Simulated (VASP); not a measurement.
# I (Pm-3m) in VASP: further runs

The runs below take I through single point, relaxation of cell and atoms, with PBE.

All numbers are computed with VASP 6.6.1; they aren't measurements. Logs are shortened: lines on timing, memory, paths and dates and some standing lists are left out, and cuts for length are marked.

## 1. The cell of the first run

It takes space group Pm-3m (No. 221, cubic). The conventional cell has a = 3.461 Å, b = 3.461 Å, c = 3.461 Å, α = 90.00°, β = 90.00°, γ = 90.00°. Within 4.5 Å of I (site symmetry m-3m) lie 6 I at 3.46 Å.

## 2. Single point, PBE

The input, INCAR:

```
SYSTEM = I
ALGO = Normal ; EDIFF = 1E-6
ENCUT = 520 ; GGA = PE
ISIF = 2 ; ISMEAR = -1
LASPH = .TRUE. ; LCHARG = .FALSE.
LREAL = .FALSE. ; LWAVE = .FALSE.
NBANDS = 10 ; NELM = 60
PREC = Accurate ; SIGMA = 0.02
```

The input, KPOINTS:

```
k-points
0
G
  13 13 13
  0 0 0
```

The input, POSCAR:

```
I
1.0
    3.4613814639      0.0000000000      0.0000000000
    0.0000000000      3.4613814639      0.0000000000
    0.0000000000      0.0000000000      3.4613814639
I
1
Direct
    0.0000000000      0.0000000000      0.0000000000
```

Potentials or basis: VASP PAW PBE potentials, release 64 (I).

The run is started by

```bash
> cat potpaw_PBE.64/I/POTCAR > POTCAR
> mpirun -np 1 vasp_std > vasp.out
```

OUTCAR:

```text
SYSTEM = I
   EDIFF = 1E-6
   ENCUT = 520
   GGA = PE
   ISIF = 2
   ISMEAR = -1
   LASPH = .TRUE.
   LREAL = .FALSE.
   NELM = 60
   PREC = Accurate

 ion  position               nearest neighbor table
   1  0.000  0.000  0.000-

  LATTYP: Found a simple cubic cell.
 ALAT       =     3.4613814639

  Lattice vectors:

 A1 = (   3.4613814639,   0.0000000000,   0.0000000000)
 A2 = (   0.0000000000,   3.4613814639,   0.0000000000)
 A3 = (   0.0000000000,   0.0000000000,   3.4613814639)

Analysis of symmetry for initial positions (statically):
=====================================================================
 Subroutine PRICEL returns:
 Original cell was already a primitive cell.

 Routine SETGRP: Setting up the symmetry group for a
 simple cubic supercell.

 Subroutine GETGRP returns: Found 48 space group operations
 (whereof 48 operations were pure point group operations)
 out of a pool of 48 trial point group operations.

The static configuration has the point symmetry O_h .

Analysis of symmetry for dynamics (positions and initial velocities):
=====================================================================
 Subroutine PRICEL returns:
 Original cell was already a primitive cell.

 Routine SETGRP: Setting up the symmetry group for a
 simple cubic supercell.

 Subroutine GETGRP returns: Found 48 space group operations
 (whereof 48 operations were pure point group operations)
 out of a pool of 48 trial point group operations.

The dynamic configuration has the point symmetry O_h .

 Subroutine INISYM returns: Found 48 space group operations
 (whereof 48 operations are pure point group operations),
 and found     1 'primitive' translations

----------------------------------------------------------------------------------------

                                     Primitive cell

  volume of cell :      41.4714

  direct lattice vectors                    reciprocal lattice vectors
     3.461381464  0.000000000  0.000000000     0.288901992  0.000000000  0.000000000
     0.000000000  3.461381464  0.000000000     0.000000000  0.288901992  0.000000000
     0.000000000  0.000000000  3.461381464     0.000000000  0.000000000  0.288901992

  length of vectors
     3.461381464  3.461381464  3.461381464     0.288901992  0.288901992  0.288901992

  position of ions in fractional coordinates (direct lattice)
     0.000000000  0.000000000  0.000000000

  ion indices of the primitive-cell ions
   primitive index   ion index
                 1           1

----------------------------------------------------------------------------------------

 KPOINTS: k-points

Automatic generation of k-mesh.
 Grid dimensions read from file:
 generate k-points for:   13   13   13

 Generating k-lattice:

  Cartesian coordinates                     Fractional coordinates (reciprocal lattice)
     0.022223230  0.000000000  0.000000000     0.076923077  0.000000000  0.000000000
     0.000000000  0.022223230  0.000000000     0.000000000  0.076923077  0.000000000
     0.000000000  0.000000000  0.022223230     0.000000000  0.000000000  0.076923077

  Length of vectors
     0.022223230  0.022223230  0.022223230

  Shift w.r.t. Gamma in fractional coordinates (k-lattice)
     0.000000000  0.000000000  0.000000000

 Subroutine IBZKPT returns following result:
 ===========================================

 Found     84 irreducible k-points:

 Following reciprocal coordinates:
            Coordinates               Weight
  0.000000  0.000000  0.000000      1.000000
  0.076923  0.000000  0.000000      6.000000
  0.153846  0.000000  0.000000      6.000000
  0.230769  0.000000  0.000000      6.000000
  0.307692  0.000000  0.000000      6.000000
  0.384615  0.000000  0.000000      6.000000
[... 16 lines left out ...]
  0.307692  0.307692  0.000000     12.000000
  0.384615  0.307692  0.000000     24.000000
 [... further k-points ...]
   k-points           NKPTS =     84   k-points in BZ     NKDIM =     84   number of bands    NBANDS=     10
   number of dos      NEDOS =    301   number of ions     NIONS =      1
   total plane-waves  NPLWV =  21952
   dimension x,y,z NGX =    28 NGY =   28 NGZ =   28
   dimension x,y,z NGXF=    56 NGYF=   56 NGZF=   56
   ions per type =               1
   NGX,Y,Z   is equivalent  to a cutoff of  13.45, 13.45, 13.45 a.u.
   NGXF,Y,Z  is equivalent  to a cutoff of  26.90, 26.90, 26.90 a.u.
 SYSTEM =  I
   PREC   = accura    normal or accurate (medium, high low for compatibility)
   ISTART =      0    job   : 0-new  1-cont  2-samecut
   ICHARG =      2    charge: 1-file 2-atom 10-const
   ISPIN  =      1    spin polarized calculation?
   LNONCOLLINEAR =      F non collinear calculations
   LSORBIT =      F    spin-orbit coupling
   LASPH  =      T    aspherical Exc in radial PAW
   ENCUT  =  520.0 eV  38.22 Ry    6.18 a.u.   6.44  6.44  6.44*2*pi/ulx,y,z
   NELM   =     60;   NELMIN=  2; NELMDL= -5     # of ELM steps
   EDIFF  = 0.1E-05   stopping-criterion for ELM
   LREAL  =      F    real-space projection
   EDIFFG = 0.1E-04   stopping-criterion for IOM
   NSW    =      0    number of steps for IOM
   IBRION =     -1    ionic relax: 0-MD 1-quasi-New 2-CG
   NFREE  =      0    steps in history (QN), initial steepest desc. (CG)
   ISIF   =      2    stress and relaxation
   ISYM   =      2    0-nonsym 1-usesym 2-fastsym
   POTIM  = 0.5000    time-step for ionic-motion
   TEBEG  =    0.0;   TEEND  =   0.0 temperature during run
   PSTRESS=    0.0 pullay stress
   NELECT =       7.0000    total number of electrons
   NUPDOWN=      -1.0000    fix difference up-down
   EMIN   =  10.00;   EMAX   =-10.00  energy-range for DOS
   EFERMI =   0.00;   METHOD = LEGACY
   ISMEAR =    -1;   SIGMA  =   0.02  broadening in eV -4-tet -1-fermi 0-gaus
   EFERMI_NEDOS =   21; number of points for ismear=-14 and -15
   IALGO  =     38    algorithm
   IMIX   =      4    mixing-type and parameters
     AMIX     =   0.40;   BMIX     =  1.00
     AMIX_MAG =   1.60;   BMIX_MAG =  1.00
  volume/ion in A,a.u.               =      41.47       279.86
  Fermi-wavevector in a.u.,A,eV,Ry     =   0.904742  1.709714 11.137157  0.818558
  Thomas-Fermi vector in A             =   2.028226
   LORBIT       =      0    0 simple, 1 ext, 2 COOP (PROOUT), +10 PAW based schemes
   GGA     = PE    functional components
   LHFCALC =     F    Hartree Fock is set to
   AEXX    =    0.0000 exact exchange contribution
   IVDW    =     0    specifies the selected vdW correction
   LEPSILON=     F    determine dielectric tensor
   LRPA    =     F    only Hartree local field effects (RPA)
 non-spin polarized calculation
  energy-cutoff  :      520.00
  volume of cell :       41.47
 maximum number of plane-waves:      1141
 NGX is ok and might be reduce to    28

 number of electron       6.9999998 magnetization

 Free energy of the ion-electron system (eV)
  ---------------------------------------------------
  ext. energy  EPLUGINS =         0.00000000
  ---------------------------------------------------
  free energy    TOTEN  =        -1.19922677 eV

  energy without entropy =       -1.19731923  energy(sigma->0) =       -1.19827300

 E-fermi :   3.2453     XC(G=0):  -8.1713

 val. band max:        3.2364857082   @ k =   0.2308   0.2308   0.0769
 cond. band min:       3.2500481699   @ k =   0.1538   0.0769   0.0000
 fundamental gap:      0.0135624617
 Fermi energy:         3.2453454894

 k-point     1 :       0.0000    0.0000    0.0000
  band No.  band energies     occupation
      1     -10.2272      2.00000
      2       3.0896      1.99917
      3       3.0896      1.99917
      4       3.0896      1.99917
      5       8.6876      0.00000
      6       9.8266      0.00000
      7       9.8266      0.00000
      8      18.9745      0.00000
      9      18.9745      0.00000
     10      18.9746      0.00000

 k-point     2 :       0.0769    0.0000    0.0000
  band No.  band energies     occupation
      1     -10.1879      2.00000
      2       2.6737      2.00000
      3       3.1228      1.99564
      4       3.1228      1.99564
      5       8.8927      0.00000
      6       9.8781      0.00000
      7      10.2397      0.00000
      8      17.9846      0.00000
      9      17.9846      0.00000
     10      19.1441      0.00000

 k-point     3 :       0.1538    0.0000    0.0000
  band No.  band energies     occupation
      1     -10.0752      2.00000
      2       1.7394      2.00000
      3       3.2172      1.60697
      4       3.2172      1.60697
      5       9.2196      0.00000
      6      10.0293      0.00000
      7      11.4295      0.00000
      8      16.7343      0.00000
      9      16.7343      0.00000
     10      18.0808      0.00000

 k-point     4 :       0.2308    0.0000    0.0000
  band No.  band energies     occupation
      1      -9.9057      2.00000
      2       0.7008      2.00000
      3       3.3564      0.00773
      4       3.3564      0.00773
      5       9.5872      0.00000
      6      10.2674      0.00000
      7      12.9167      0.00000
      8      15.6226      0.00000
      9      15.6226      0.00000
     10      17.1090      0.00000
[... 222 lines left out ...]
 k-point    22 :       0.4615    0.2308    0.0000
  band No.  band energies     occupation
      1      -9.1086      2.00000
      2      -0.9330      2.00000
      3       1.5301      2.00000
      4       3.9810      0.00000
      5       9.3348      0.00000
      6      11.5529      0.00000
      7      14.1808      0.00000
      8      14.5457      0.00000
      9      14.6929      0.00000
     10      16.7929      0.00000

 k-point    23 :       0.3077    0.3077    0.0000
  band No.  band energies     occupation
      1      -9.1992      2.00000
      2       0.2793      2.00000
      3       0.3798      2.00000
      4       3.9178      0.00000
      5       9.3624      0.00000
      6      11.2696      0.00000
      7      15.1945      0.00000
      8      15.4485      0.00000
      9      15.5947      0.00000
     10      15.7099      0.00000

 k-point    24 :       0.3846    0.3077    0.0000
  band No.  band energies     occupation
      1      -9.0240      2.00000
      2      -0.3510      2.00000
      3       0.5232      2.00000
      4       4.0485      0.00000
      5       8.6930      0.00000
      6      11.6232      0.00000
      7      14.7797      0.00000
      8      15.4112      0.00000
      9      15.7709      0.00000
     10      15.8332      0.00000

 [... further k-points ...]

------------------------ aborting loop because EDIFF is reached ----------------------------------------

  FORCE on cell =-STRESS in cart. coord.  units (eV):
  Direction    XX          YY          ZZ          XY          YZ          ZX
  --------------------------------------------------------------------------------------
  -------------------------------------------------------------------------------------
  Total       -0.0006926     -0.0006926     -0.0006926     -0.0000000      0.0000000     -0.0000000
  in kB       -0.0267588     -0.0267588     -0.0267588     -0.0000000      0.0000000     -0.0000000
  external PRESSURE =      -0.0267588 kB  Pullay stress =       0.0000000 kB

 VOLUME and BASIS-vectors are now :
 -----------------------------------------------------------------------------
  energy-cutoff  :      520.00
  volume of cell :       41.47
      direct lattice vectors                 reciprocal lattice vectors
     3.461381464  0.000000000  0.000000000     0.288901992  0.000000000  0.000000000
     0.000000000  3.461381464  0.000000000     0.000000000  0.288901992  0.000000000
     0.000000000  0.000000000  3.461381464     0.000000000  0.000000000  0.288901992

 POSITION                                       TOTAL-FORCE (eV/Angst)
 -----------------------------------------------------------------------------------
      0.00000      0.00000      0.00000         0.000000      0.000000      0.000000
 -----------------------------------------------------------------------------------
    total drift:                                0.000000      0.000000      0.000000

  FREE ENERGIE OF THE ION-ELECTRON SYSTEM (eV)
  ---------------------------------------------------
  free  energy   TOTEN  =        -1.1992267699 eV

  energy  without entropy=       -1.1973192267  energy(sigma->0) =       -1.19827300
```

Wall time 8.7 s (1 thread of Intel Xeon 6975P-C (Granite Rapids), shared host); peak memory 0.17 GiB.

Results:

- Free energy: -1.1992 eV
- Pressure: 0.0 GPa
- Band gap on the k mesh: zero (an odd number of electrons rules out a gap without spin polarisation)

Levels at points of the mesh, in eV from the Fermi level:
```tsv
k point	band 1	band 2	band 3	band 4	band 5	band 6	band 7	band 8	band 9
(0.00, 0.00, 0.00)	-13.47	-0.16	-0.16	-0.16	5.44	6.58	6.58	15.73	15.73
```

Caveat: spin-orbit coupling is left out, which moves the levels of the heavy elements; an odd number of electrons without spin polarisation forces a metal; a magnetic or distorted state may lie lower.

## 3. Relaxation of cell and atoms, PBE

This run uses another cell than the first one, of 35.94 Å³/atom.

The input, INCAR:

```
ALGO = Normal ; EDIFF = 1E-6
EDIFFG = -0.01 ; ENCUT = 600
GGA = PE ; IBRION = 2
ISIF = 3 ; ISMEAR = -1
LASPH = True ; LCHARG = False
LREAL = False ; LWAVE = False
NELM = 100 ; NSW = 80
PREC = Accurate ; SIGMA = 0.02
```

The input, KPOINTS:

```
k-points
0
Gamma
  13 13 13
```

The input, POSCAR:

```
I
1.0
    3.3000000000      0.0000000000      0.0000000000
    0.0000000000      3.3000000000      0.0000000000
    0.0000000000      0.0000000000      3.3000000000
I
1
Direct
    0.0000000000      0.0000000000      0.0000000000
```

Potentials or basis: VASP PAW PBE potentials, release 64 (I).

The run is started by

```bash
> cat potpaw_PBE.64/I/POTCAR > POTCAR
> mpirun -np 1 vasp_std > vasp.out
```

Run time: 19 s. Hardware: 1 thread of Intel Xeon 6975P-C (Granite Rapids), shared host; peak memory 0.17 GiB.

The run converged. Its results:

```
Free energy                           : -1.1990 eV
Relaxed volume                        : 41.43 Å³/atom
Relaxed cell                          : a = 3.460 Å, b = 3.460 Å, c = 3.460 Å, α = 90.00°, β = 90.00°, γ = 90.00°
Space group after relaxing (to 0.1 Å) : Pm-3m (No. 221)
Energy gained by relaxing             : 71.1 meV/atom
Ionic steps                           : 3
Pressure after relaxing               : 0.0 GPa
Band gap on the k mesh                : zero (an odd number of electrons rules out a gap without spin polarisation)
```

Step by step:
```tsv
step	energy change (eV)	largest force (eV/Å)	pressure (GPa)	volume (Å³)
1	0.0000	0.0000	4.81	35.94
2	-0.0709	0.0000	-0.20	41.84
3	-0.0711	0.0000	-0.01	41.43
```

Final structure:
```
I
1.0
     3.46032    0.00000    0.00000
     0.00000    3.46032    0.00000
     0.00000    0.00000    3.46032
I
1
Cartesian
  0.0000 0.0000 0.0000
```

Levels at points of the mesh, in eV from the Fermi level:
```csv
k point,band 2,band 3,band 4,band 5,band 6,band 7
"(0.00, 0.00, 0.00)",-0.16,-0.16,-0.16,5.45,6.58,6.58
```

Caveat: the volume moved by over 15 % at a fixed basis, so the end points are rough; spin-orbit coupling is left out, which moves the levels of the heavy elements; an odd number of electrons without spin polarisation forces a metal; a magnetic or distorted state may lie lower.
